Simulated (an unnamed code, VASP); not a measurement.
# One calculation of VH2, two programs

```
V H
1.0
     0.00000    2.13550    2.13550
     2.13550    0.00000    2.13550
     2.13550    2.13550    0.00000
V H
1 2
Cartesian
  0.0000 0.0000 0.0000
  1.0677 1.0677 1.0677
  3.2032 3.2032 3.2032
```

Alike in both runs: task single point; functional r2SCAN; k mesh 16 × 16 × 16; occupations gaussian, width 0.1 eV; collinear spin.

|  | VASP | unnamed code |
| --- | --- | --- |
| version | VASP 6.6.1 | unnamed code |
| potentials or method | VASP PAW PBE potentials, release 64 (V_sv, H), cutoff 520 eV | scalar-relativistic, plane waves, PAW |
| valence electrons in the cell | 15 | 15 |

|  | VASP | unnamed code | unnamed code less VASP |
| --- | --- | --- | --- |
| gap on the k mesh at the Fermi level (eV) | none | none | - |
| pressure (GPa) | -9.4 | -2.2 | +7.16 |
| net moment per atom (μB) | 0.00 | 0.42 | +0.418 |
| size of the moment on the site where the two differ most (μB) | 0.00 | 0.92 | +0.918 |

The net moments are unlike, so the other rows may belong to different states. VASP's potentials were made for PBE, not for r2SCAN. Site moments also hang on the region over which each program counts them. A gap of «none» marks a metal or a gap that the smearing closes. The unnamed code's warnings: stability check not made.

Cost of the runs:

|  | VASP | unnamed code |
| --- | --- | --- |
| wall time | not given | 15 s |
| run on | 1 core | 1 thread |
| processor | Intel Xeon 8259CL | Intel Xeon Platinum 8581C (Emerald Rapids) |
| launch command | `mpirun -np 1 vasp_std > vasp.out` | `dft run input.yaml --threads 1 --pin off --max-ram 2560MiB --backend cpu --events-out ev --progress --plain --runs-dir out` |

Each time is that of a single run on a shared host, so it is rough. A time includes anything else that the run computed. The unnamed code was a development build. These times show the scale of the cost.
